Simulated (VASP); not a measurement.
A run of VASP 6.6.1:

The input POSCAR:

```
BN
1.0
    2.5039917043      0.0000000000      0.0000000000
   -1.2519958521      2.1685204268      0.0000000000
    0.0000000000      0.0000000000     24.9918000000
B N
4 4
Direct
    0.6666666667      0.3333333334      0.3000984323
    0.3333333333      0.6666666666      0.4333661441
    0.6666666667      0.3333333334      0.5666338559
    0.3333333333      0.6666666666      0.6999015677
    0.3333333333      0.6666666666      0.3000984323
    0.6666666667      0.3333333334      0.4333661441
    0.3333333333      0.6666666666      0.5666338559
    0.6666666667      0.3333333334      0.6999015677
```

Contents of INCAR.step1:

```
SYSTEM = BN
  PREC = Accurate
  ENCUT = 520
  EDIFF = 1E-6
  ISMEAR = -1
  SIGMA = 0.05
  LREAL = .FALSE.
  LASPH = .TRUE.
  NELM = 100
  ALGO = Normal
  ISIF = 2
  LWAVE = .FALSE.
  LCHARG = .TRUE.
  LDIPOL = .TRUE.
  IDIPOL = 3
  DIPOL = 0.5 0.5 0.500
  GGA = CA
  NBANDS = 26
```

KPOINTS.step1

```
Automatic mesh
0
G
  12 12 1
  0 0 0
```

Contents of INCAR.step2:

```
SYSTEM = BN
  PREC = Accurate
  ENCUT = 520
  EDIFF = 1E-6
  ISMEAR = -5
  SIGMA = 0.05
  LREAL = .FALSE.
  LASPH = .TRUE.
  NELM = 100
  ALGO = Normal
  ISIF = 2
  LWAVE = .FALSE.
  LCHARG = .FALSE.
  LDIPOL = .TRUE.
  IDIPOL = 3
  DIPOL = 0.5 0.5 0.500
  GGA = CA
  LORBIT = 11
  NBANDS = 26
  NEDOS = 2001
  ICHARG = 11
```

KPOINTS.step2

```
Automatic mesh
0
G
  18 18 1
  0 0 0
```

Potentials or basis: VASP PAW LDA potentials, release 64 (B, N).

Launch:

```bash
$ cat potpaw_LDA.64/B/POTCAR potpaw_LDA.64/N/POTCAR > POTCAR
$ cp INCAR.step1 INCAR
$ cp KPOINTS.step1 KPOINTS
$ mpirun -np 1 vasp_std > vasp.out
$ cp INCAR.step2 INCAR
$ cp KPOINTS.step2 KPOINTS
$ mpirun -np 1 vasp_std > vasp.out
```

Hardware: 1 thread of Intel(R) Xeon(R) 6975P-C (Granite Rapids), with other jobs on the host.

Question: Estimate the wall time of this run.

Answer: Wall time 92 s on 1 thread of Intel(R) Xeon(R) 6975P-C (Granite Rapids), with other jobs on the host, peak memory 0.24 GiB. Counts: k points 37.
